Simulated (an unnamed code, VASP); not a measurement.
## Two plane-wave programs on BeCdF4

Contents of INCAR:

```
PREC = Accurate
ENCUT = 600
EDIFF = 1E-6
ISMEAR = 0
SIGMA = 0.1
LREAL = False
LASPH = True
NELM = 150
ALGO = Normal
ISIF = 3
LWAVE = False
LCHARG = False
ISPIN = 2
MAGMOM = 0 0 1 1 1 1
LORBIT = 11
GGA = PE
IBRION = 2
NSW = 90
EDIFFG = -0.04
```

Contents of KPOINTS:

```
regular mesh
0
Gamma
  6 6 2
```

POSCAR

```
BeCdF4
1.0
    3.0459997400      0.0000000000      0.0000000000
    0.0000000000      3.0459997400      0.0000000000
    0.0000000000      0.0000000000      8.3770579700
Be Cd F
1 1 4
Direct
    0.5000000000      0.5000000000      0.5000000000
    0.5000000000      0.5000000000      0.0000000000
    0.0000000000      0.0000000000      0.0000000000
    0.0000000000      0.0000000000      0.7052116400
    0.0000000000      0.0000000000      0.2947883600
    0.0000000000      0.0000000000      0.5000000000
```

Input for the unnamed code:

```yaml
crystal:
  lattice:
    - [3.04599974, 0.0, 0.0]
    - [0.0, 3.04599974, 0.0]
    - [0.0, 0.0, 8.37705797]
  atoms:
    - { symbol: Be, position: [0.5, 0.5, 0.5] }
    - { symbol: Cd, position: [0.5, 0.5, 0.0] }
    - { symbol: F, position: [0.0, 0.0, 0.0], spin: 1.0 }
    - { symbol: F, position: [0.0, 0.0, 0.70521164], spin: 1.0 }
    - { symbol: F, position: [0.0, 0.0, 0.29478836], spin: 1.0 }
    - { symbol: F, position: [0.0, 0.0, 0.5], spin: 1.0 }
basis:
  ecutwfc: 420
kpoints:
  mp_grid: { grid: [6, 6, 2] }
hamiltonian:
  xc: pbe
scf:
  occupations: { method: gaussian, width: 0.1 }
  lower_state_search: "off"
output:
  forces: true
  stress: true
  eigenvalues: true
  populations: true
magnetization:
  spin_polarized: true
relax:
  adjacent_minimum: "off"
  f_tol: 0.04
  max_steps: 70
  cell: { stress_tol: 0.4 }
```

Alike in both runs: task relaxation of cell and atoms; functional PBE; k mesh 6 × 6 × 2; occupations gaussian, width 0.1 eV; collinear spin.

```csv
,VASP,unnamed code
version,VASP 6.6.1,unnamed code
potentials or method,"VASP PAW PBE potentials, release 64 (Be, Cd, F)","scalar-relativistic, plane waves, PAW"
plane-wave cutoff (eV),600,420
valence electrons in the cell,42,50
```

|  | VASP | unnamed code | unnamed code less VASP |
| --- | --- | --- | --- |
| gap on the k mesh at the Fermi level, each at its own relaxed structure (eV) | none | none | - |
| net moment per atom (μB) | 0.00 | 0.00 | 0.000 |
| relaxed volume (Å³/atom) | 13.88 | 13.80 | -0.075 |
| relaxed length of the cell vector where the two differ most in proportion (Å) | 3.005 | 2.997 | -0.0081 |

A gap of «none» marks a metal or a gap that the smearing closes. VASP's potentials hold 42 valence electrons a cell and the unnamed code's 50, so a difference there can come from the potentials and not from the codes. The unnamed code's warnings: seeded moment not kept.

The k mesh is coarse, so the values compare programs but aren't converged.

Cost of the runs:

|  | unnamed code | VASP |
| --- | --- | --- |
| wall time | 83 s | not given |
| run on | 1 thread | 1 core |
| processor | Arm Neoverse V1 | virtual AMD Turin |
| launch command | `dft run input.yaml --threads 1 --pin off --max-ram 2048MiB --backend cpu --events-out ev --progress --plain --runs-dir out` | `mpirun -np 1 vasp_std > vasp.out` |

Each time is that of a single run on a shared host, so it is rough. The unnamed code's time covers its whole relaxation, of 10 steps. The unnamed code was a development build.
